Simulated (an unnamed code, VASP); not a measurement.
# Zn2CdSe3 in VASP and in the unnamed code

```
CELL_PARAMETERS angstrom
-2.88559 2.88559 4.23529
2.88559 -2.88559 4.23529
2.88559 2.88559 -4.23529
ATOMIC_POSITIONS crystal
Zn 0.75000 0.25000 0.50000
Zn 0.25000 0.75000 0.50000
Cd 0.50000 0.50000 0.00000
Se 0.50000 0.00000 0.50000
Se 0.00000 0.50000 0.50000
Se 0.00000 0.00000 0.00000
```

Alike in both runs: task relaxation of cell and atoms; functional PBE; k mesh 3 × 3 × 3; occupations gaussian, width 0.15 eV; no spin polarisation.

```csv
,VASP,unnamed code
version,VASP 6.6.1,unnamed code
potentials or method,"VASP PAW PBE potentials, release 64 (Zn, Cd, Se)","scalar-relativistic, plane waves, PAW"
plane-wave cutoff (eV),500,420
valence electrons in the cell,54,92
```

The unnamed code gave:

```
gap on the k mesh at the Fermi level, each at its own relaxed structure (eV)  : none
relaxed volume (Å³/atom)                                                      : 28.19
relaxed length of the cell vector where the two differ most in proportion (Å) : 6.484
```

Question: Estimate VASP's values.

Answer: gap on the k mesh at the Fermi level, each at its own relaxed structure (eV): none; relaxed volume (Å³/atom): 28.46; relaxed length of the cell vector where the two differ most in proportion (Å): 6.520.

A gap of «none» marks a metal or a gap that the smearing closes. VASP's potentials hold 54 valence electrons a cell and the unnamed code's 92, so a difference there can come from the potentials and not from the codes.

The k mesh is coarse, so the values compare programs but aren't converged. Noted on VASP's run: the volume moved by over 15 %.

Cost of the runs:

|  | VASP | unnamed code |
| --- | --- | --- |
| wall time | not given | 82 s |
| run on | 1 core | 1 thread |
| processor | AMD EPYC (Zen 3) | Intel Xeon at 2.5 GHz (Skylake/Cascade Lake) |
| launch command | `mpirun -np 1 vasp_std > vasp.out` | `dft run input.yaml --threads 1 --pin off --max-ram 2560MiB --backend cpu --events-out ev --progress --plain --runs-dir out` |

Each time is that of a single run on a host shared with other jobs, which can slow it. The unnamed code's time covers its whole relaxation, of 7 steps. The unnamed code was a development build. These times show the scale of the cost.
